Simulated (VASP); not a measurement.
# C (Fmmm) in VASP: notebook

The runs below take C through single point, with PBE+D3(BJ).

Everything below comes from runs of VASP 6.6.1. Logs are shortened: lines on timing, memory, paths and dates and some standing lists are left out, and cuts for length are marked.

### Step 1. The cell of the first run

It takes space group Fmmm (No. 69, orthorhombic). Conventional cell: a = 2.466 Å, b = 4.268 Å, c = 6.796 Å, α = 90.00°, β = 90.00°, γ = 90.00°. Within 1.7 Å of C (site symmetry m2m) lie 3 C at 1.27 to 1.50 Å.

### Step 2. Single point, PBE+D3(BJ) (atoms shifted along a free coordinate)

Contents of INCAR:

```
SYSTEM = C
PREC = Accurate ; ENCUT = 520
EDIFF = 1E-6 ; ISMEAR = 0
SIGMA = 0.03 ; LREAL = .False.
LASPH = .True. ; NELM = 60
ALGO = Normal ; ISIF = 2
LWAVE = .False. ; LCHARG = .True.
GGA = PE ; IVDW = 12
LELF = .True. ; LVHAR = .True.
NBANDS = 11
```

Contents of KPOINTS:

```
regular mesh
0
Gamma
  16 16 16
  0 0 0
```

Contents of POSCAR:

```
C
1.0
    0.0000000000      2.1341012763      3.3978816909
    1.2327815012      0.0000000000      3.3978816909
    1.2327815012      2.1341012763      0.0000000000
C
2
Direct
    0.1491248011      0.8508751989      0.1491248011
    0.8508751989      0.1491248011      0.8508751989
```

Potentials or basis: VASP PAW PBE potentials, release 64 (C).

Launch:

```console
$ cat potpaw_PBE.64/C/POTCAR > POTCAR
$ mpirun -np 1 vasp_std > vasp.out
```

OUTCAR:

```text
SYSTEM = C
   PREC = Accurate
   ENCUT = 520
   EDIFF = 1E-6
   ISMEAR = 0
   LREAL = .False.
   LASPH = .True.
   NELM = 60
   ISIF = 2
   GGA = PE
   IVDW = 12
 IVDW          = 12

 ion  position               nearest neighbor table
   1  0.149  0.851  0.149-   2 1.27   2 1.50   2 1.50
   2  0.851  0.149  0.851-   1 1.27   1 1.50   1 1.50

  LATTYP: Found a face centered orthorhombic cell.
 ALAT       =     2.4655630024
 B/A-ratio  =     1.7311269468
 C/A-ratio  =     2.7562724518

  Lattice vectors:

 A1 = (   0.0000000000,   2.1341012763,   3.3978816909)
 A2 = (   1.2327815012,   0.0000000000,   3.3978816909)
 A3 = (   1.2327815012,   2.1341012763,   0.0000000000)

Analysis of symmetry for initial positions (statically):
=====================================================================
 Subroutine PRICEL returns:
 Original cell was already a primitive cell.

 Routine SETGRP: Setting up the symmetry group for a
 face centered orthorhombic supercell.

 Subroutine GETGRP returns: Found  8 space group operations
 (whereof  8 operations were pure point group operations)
 out of a pool of  8 trial point group operations.

The static configuration has the point symmetry D_2h.

Analysis of symmetry for dynamics (positions and initial velocities):
=====================================================================
 Subroutine PRICEL returns:
 Original cell was already a primitive cell.

 Routine SETGRP: Setting up the symmetry group for a
 face centered orthorhombic supercell.

 Subroutine GETGRP returns: Found  8 space group operations
 (whereof  8 operations were pure point group operations)
 out of a pool of  8 trial point group operations.

The dynamic configuration has the point symmetry D_2h.

 Subroutine INISYM returns: Found  8 space group operations
 (whereof  8 operations are pure point group operations),
 and found     1 'primitive' translations

----------------------------------------------------------------------------------------

                                     Primitive cell

  volume of cell :      17.8788

  direct lattice vectors                    reciprocal lattice vectors
     0.000000000  2.134101276  3.397881691    -0.405586878  0.234290662  0.147150503
     1.232781501  0.000000000  3.397881691     0.405586878 -0.234290662  0.147150503
     1.232781501  2.134101276  0.000000000     0.405586878  0.234290662 -0.147150503

  length of vectors
     4.012479064  3.614602359  2.464576736     0.490964459  0.490964459  0.490964459
[... 89 lines left out ...]
   POTIM  = 0.5000    time-step for ionic-motion
   TEBEG  =    0.0;   TEEND  =   0.0 temperature during run
   PSTRESS=    0.0 pullay stress
   NELECT =       8.0000    total number of electrons
   NUPDOWN=      -1.0000    fix difference up-down
   EMIN   =  10.00;   EMAX   =-10.00  energy-range for DOS
   EFERMI =   0.00;   METHOD = LEGACY
   ISMEAR =     0;   SIGMA  =   0.03  broadening in eV -4-tet -1-fermi 0-gaus
   EFERMI_NEDOS =   21; number of points for ismear=-14 and -15
   IALGO  =     38    algorithm
   IMIX   =      4    mixing-type and parameters
     AMIX     =   0.40;   BMIX     =  1.00
     AMIX_MAG =   1.60;   BMIX_MAG =  1.00
  volume/ion in A,a.u.               =       8.94        60.33
  Fermi-wavevector in a.u.,A,eV,Ry     =   1.252156  2.366231 21.332495  1.567894
  Thomas-Fermi vector in A             =   2.386069
   LORBIT       =      0    0 simple, 1 ext, 2 COOP (PROOUT), +10 PAW based schemes
   GGA     = PE    functional components
   LHFCALC =     F    Hartree Fock is set to
   AEXX    =    0.0000 exact exchange contribution
   IVDW    =    12    specifies the selected vdW correction
   LEPSILON=     F    determine dielectric tensor
   LRPA    =     F    only Hartree local field effects (RPA)
 non-spin polarized calculation
 Gauss-broadening in eV      SIGMA  =   0.03
  energy-cutoff  :      520.00
  volume of cell :       17.88
 maximum number of plane-waves:       499
 NGX is ok and might be reduce to    30

 number of electron       8.0000000 magnetization

 Free energy of the ion-electron system (eV)
  ---------------------------------------------------
  ext. energy  EPLUGINS =         0.00000000
  ---------------------------------------------------
  free energy    TOTEN  =       -17.74584158 eV

  energy without entropy =      -17.74580606  energy(sigma->0) =      -17.74582382

 E-fermi :   4.1708     XC(G=0): -10.2146

 val. band max:        4.1675172346   @ k =  -0.3125   0.0625   0.3750
 cond. band min:       4.1830049622   @ k =  -0.1250   0.2500   0.3750
 fundamental gap:      0.0154877276
 Fermi energy:         4.1708155625

 k-point     1 :       0.0000    0.0000    0.0000
  band No.  band energies     occupation
      1     -15.1151      2.00000
      2      -2.1458      2.00000
      3      -0.4825      2.00000
      4       3.8988      2.00000
      5       8.7606      0.00000
      6      10.0782      0.00000
      7      15.1296      0.00000
      8      16.1962      0.00000
      9      17.7957      0.00000
     10      27.1002      0.00000
     11      28.8443      0.00000
[... 309 lines left out ...]
 k-point    24 :      -0.0625    0.0625    0.0000
  band No.  band energies     occupation
      1     -14.7456      2.00000
      2      -1.7427      2.00000
      3      -1.1741      2.00000
      4       2.3338      2.00000
      5       9.1726      0.00000
      6      10.6695      0.00000
      7      14.9867      0.00000
      8      16.6863      0.00000
      9      18.1678      0.00000
     10      26.3191      0.00000
     11      28.3599      0.00000

 [... further k-points ...]

------------------------ aborting loop because EDIFF is reached ----------------------------------------

 Edisp (eV)   -0.30848

 E8    (eV) :    -0.0873

  FORCE on cell =-STRESS in cart. coord.  units (eV):
  Direction    XX          YY          ZZ          XY          YZ          ZX
  --------------------------------------------------------------------------------------
  -------------------------------------------------------------------------------------
  Total      -0.20435     4.36463    -0.06343    -0.00000     0.00000     0.00000
  in kB     -18.31284   391.12772    -5.68397    -0.00000     0.00000     0.00000
  external pressure =      122.38 kB  Pullay stress =        0.00 kB

 VOLUME and BASIS-vectors are now :
 -----------------------------------------------------------------------------
  energy-cutoff  :      520.00
  volume of cell :       17.88
      direct lattice vectors                 reciprocal lattice vectors
     0.000000000  2.134101276  3.397881691    -0.405586878  0.234290662  0.147150503
     1.232781501  0.000000000  3.397881691     0.405586878 -0.234290662  0.147150503
     1.232781501  2.134101276  0.000000000     0.405586878  0.234290662 -0.147150503

 POSITION                                       TOTAL-FORCE (eV/Angst)
 -----------------------------------------------------------------------------------
      1.23278      0.63649      3.39788         0.000000      9.552838      0.000000
      1.23278      3.63171      3.39788         0.000000     -9.552838      0.000000
 -----------------------------------------------------------------------------------
    total drift:                                0.000000      0.000000      0.000000

  FREE ENERGIE OF THE ION-ELECTRON SYSTEM (eV)
  ---------------------------------------------------
  free  energy   TOTEN  =       -18.0543229626 eV

  energy  without entropy=      -18.0542874393  energy(sigma->0) =      -18.05430520
```

stdout:

```text
POSCAR found type information on POSCAR C
 POSCAR found :  1 types and       2 ions
 scaLAPACK will be used
 LDA part: xc-table for (Slater+PW92), standard interpolation
 POSCAR, INCAR and KPOINTS ok, starting setup
 FFT: planning ... GRIDC
 FFT: planning ... GRID_SOFT
 FFT: planning ... GRID
 WAVECAR not read
 entering main loop
```

It took 54 s on 1 thread of Intel Xeon 6975P-C (Granite Rapids), shared host; peak memory 0.22 GiB.

What came out:

```
Free energy                : -18.0543 eV
Pressure                   : 12.2 GPa
Largest force              : 9.553 eV/Å
Band gap on the k mesh     : zero (bands 4 and 5 overlap by 0.55 eV)
Dispersion energy per atom : -0.154 eV
```

Forces on the atoms (eV/Å):
```
C    0.000  9.553  0.000
C    0.000 -9.553  0.000
```

Stress tensor (GPa, compression positive):
```
-1.83  0.00  0.00
 0.00 39.11  0.00
 0.00  0.00 -0.57
```

Levels at points of the mesh, in eV from the Fermi level:
```
           k point  band 2  band 3  band 4  band 5  band 6  band 7
(0.00, 0.00, 0.00)   -6.32   -4.65   -0.27    4.59    5.91   10.96
(0.50, 0.00, 0.00)  -12.21   -6.20   -2.59    2.96    6.78   12.75
(0.50, 0.50, 0.00)   -8.13   -4.63   -0.31    5.84   10.51   10.79
(0.50, 0.00, 0.50)  -13.31   -5.16   -0.01    0.98    8.46   11.12
(0.00, 0.50, 0.50)  -13.10   -5.22   -1.52   -0.23    8.09   14.36
```

Caveat: the cell differs from its parent crystal (atoms shifted along a free coordinate); the stress differs along the axes, from -2 to 39 GPa; forces of over 1 eV/Å act on the atoms, so gaps and moduli don't describe the material at rest.

### Step 3. Single point, PBE+D3(BJ) (atoms shifted along a free coordinate)

Contents of INCAR:

```
SYSTEM = C
PREC = Accurate ; ENCUT = 520
EDIFF = 1E-7 ; ISMEAR = 0
SIGMA = 0.03 ; LREAL = .False.
LASPH = .True. ; NELM = 80
ALGO = Normal ; ISIF = 2
LWAVE = .False. ; LCHARG = .False.
GGA = PE ; IVDW = 12
NBANDS = 11
```

Contents of KPOINTS:

```
Automatic mesh
0
Gamma
  16 16 16
  0 0 0
```

Contents of POSCAR:

```
C
1.0
    0.0000000000      2.1341012763      3.3978816909
    1.2327815012      0.0000000000      3.3978816909
    1.2327815012      2.1341012763      0.0000000000
C
2
Direct
    0.1315530015      0.8684469985      0.1315530015
    0.8684469985      0.1315530015      0.8684469985
```

Potentials or basis: VASP PAW PBE potentials, release 64 (C).

Launch:

```console
$ cat potpaw_PBE.64/C/POTCAR > POTCAR
$ mpirun -np 1 vasp_std > vasp.out
```

It took 60 s on 1 thread of Intel Xeon 6975P-C (Granite Rapids), shared host; peak memory 0.22 GiB.

The run converged. Its results:

| Quantity | Value |
| --- | --- |
| Free energy | -15.5839 eV |
| Pressure | 55.4 GPa |
| Largest force | 25.726 eV/Å |
| Band gap on the k mesh | zero (bands 4 and 5 overlap by 2.48 eV) |
| Dispersion energy per atom | -0.155 eV |

Forces in eV/Å, atoms in the order of the input:
```
C     0.000  25.726   0.000
C     0.000 -25.726   0.000
```

Stress tensor (GPa, compression positive):
```
  3.72   0.00   0.00
  0.00 164.08   0.00
  0.00   0.00  -1.45
```

Levels at points of the mesh, in eV from the Fermi level:
| k point | band 1 | band 2 | band 3 | band 4 | band 5 | band 6 | band 7 | band 8 | band 9 |
| --- | --- | --- | --- | --- | --- | --- | --- | --- | --- |
| (0.00, 0.00, 0.00) | -20.33 | -7.55 | -7.15 | 1.26 | 2.22 | 3.74 | 9.64 | 11.84 | 15.45 |
| (0.50, 0.00, 0.00) | -16.13 | -12.63 | -6.87 | -4.37 | 3.08 | 3.95 | 11.87 | 13.04 | 16.50 |
| (0.50, 0.50, 0.00) | -20.07 | -9.27 | -7.09 | 1.21 | 2.16 | 9.14 | 9.50 | 11.87 | 15.79 |
| (0.50, 0.00, 0.50) | -16.43 | -13.51 | -5.80 | -1.82 | 0.52 | 7.80 | 9.40 | 11.21 | 17.65 |
| (0.00, 0.50, 0.50) | -16.31 | -13.29 | -5.86 | -2.81 | -1.22 | 7.55 | 13.46 | 14.34 | 17.59 |

Caveat: the cell differs from its parent crystal (atoms shifted along a free coordinate); the stress differs along the axes, from -1 to 164 GPa; forces of over 1 eV/Å act on the atoms, so gaps and moduli don't describe the material at rest.

### Step 4. Single point, PBE+D3(BJ) (atoms shifted along a free coordinate)

Contents of INCAR:

```
  PREC = Accurate
  ENCUT = 520
  EDIFF = 1E-6
  ISMEAR = 0
  SIGMA = 0.03
  LREAL = False
  LASPH = True
  NELM = 60
  ALGO = Normal
  ISIF = 2
  LWAVE = False
  LCHARG = False
  GGA = PE
  IVDW = 12
  NBANDS = 11
```

Contents of KPOINTS:

```
Automatic mesh
0
Gamma
  16 16 16
```

Contents of POSCAR:

```
C
1.0
    0.0000000000      2.1341012763      3.3978816909
    1.2327815012      0.0000000000      3.3978816909
    1.2327815012      2.1341012763      0.0000000000
C
2
Direct
    0.1403389013      0.8596610987      0.1403389013
    0.8596610987      0.1403389013      0.8596610987
```

Launch:

```console
$ cat potpaw_PBE.64/C/POTCAR > POTCAR
$ mpirun -np 1 vasp_std > vasp.out
```

Run time: 57 s. Hardware: 1 thread of Intel Xeon 6975P-C (Granite Rapids), shared host; peak memory 0.22 GiB.

Results (log left out):

| Property | Result |
| --- | --- |
| Free energy | -17.1160 eV |
| Pressure | 28.9 GPa |
| Largest force | 15.818 eV/Å |
| Band gap on the k mesh | zero (bands 4 and 5 overlap by 1.84 eV) |
| Dispersion energy per atom | -0.155 eV |

Forces in eV/Å, atoms in the order of the input:
```
C     0.000  15.818   0.000
C     0.000 -15.818   0.000
```

Stress tensor (GPa, compression positive):
```
 1.55  0.00  0.00
 0.00 85.94  0.00
 0.00  0.00 -0.90
```

Levels at points of the mesh, in eV from the Fermi level:
```tsv
k point	band 1	band 2	band 3	band 4	band 5	band 6	band 7	band 8	band 9
(0.00, 0.00, 0.00)	-19.65	-6.74	-5.81	0.61	4.20	4.32	10.63	12.01	14.58
(0.50, 0.00, 0.00)	-15.08	-12.26	-6.44	-3.29	3.16	5.56	12.44	13.73	17.69
(0.50, 0.50, 0.00)	-19.39	-8.52	-5.77	0.56	4.15	10.03	10.45	12.07	14.89
(0.50, 0.00, 0.50)	-15.18	-13.28	-5.27	-0.25	0.38	8.34	10.40	11.68	18.32
(0.00, 0.50, 0.50)	-15.05	-13.07	-5.32	-1.35	-1.23	7.99	14.09	16.54	17.93
```

Caveat: the cell differs from its parent crystal (atoms shifted along a free coordinate); the stress differs along the axes, from -1 to 86 GPa; forces of over 1 eV/Å act on the atoms, so gaps and moduli don't describe the material at rest.

### Step 5. Summary

| cell | gap on the mesh (eV) | pressure (GPa) | largest force (eV/Å) |
| --- | --- | --- | --- |
| as given, atomic positions A | none | 12.2 | 9.55 |
| as given, atomic positions B | none | 55.4 | 25.73 |
| as given, atomic positions C | none | 28.9 | 15.82 |

Alike in all rows: task single point; level PBE+D3(BJ); potentials or basis VASP PAW PBE potentials, release 64 (C); no spin polarisation; k mesh 16 × 16 × 16; cutoff (eV) 520; smearing gaussian 0.03 eV.

Caveats: forces of over 1 eV/Å act on the atoms, so gaps and moduli don't describe the material at rest; the stress differs along the axes, from -2 to 39 GPa (at least some runs); the stress differs along the axes, from -1 to 164 GPa (at least some runs); the stress differs along the axes, from -1 to 86 GPa (at least some runs).

Total energies depend on the potentials used, so only differences within one code and one set of settings carry meaning.

The gap in the log of VASP goes by the Fermi energy; the results here count the filled bands.